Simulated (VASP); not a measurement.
The system is BrH, in a box.

```
CELL_PARAMETERS angstrom
11.70158 0.00000 0.00000
0.00000 12.20158 0.00000
0.00000 0.00000 12.70158
ATOMIC_POSITIONS crystal
Br 0.53322 0.52068 0.45172
H 0.47704 0.49309 0.54829
```

Base run:

```yaml
Program: VASP 6.6.1
Functional: PBE
Potentials_or_basis: VASP PAW PBE potentials, release 64 (Br, H)
Cutoff: 400 eV
k_mesh: 1 × 1 × 1
Occupations: gaussian, width 0.005 eV
Spin: no spin polarisation
```

Its results: gap between the frontier levels 5.90 eV; largest force 0.018 eV/Å.

Question: The run is repeated on the same cell with these changes: functional from PBE to PBEsol. What comes out?

Answer: Gap between the frontier levels 5.96 eV; largest force 0.014 eV/Å.

Caveats: the PAW data sets were made with another functional, which shifts forces and pressure a little (at least some runs).

Wall-clock times with 2 atoms in the input: PBE single point, 2.6 min; PBEsol single point, 2.7 min. They ran on one MPI rank of Intel Xeon 8259CL. The times give a sense of scale, and aren't a controlled comparison. The hosts were shared with other jobs, which can slow a run.
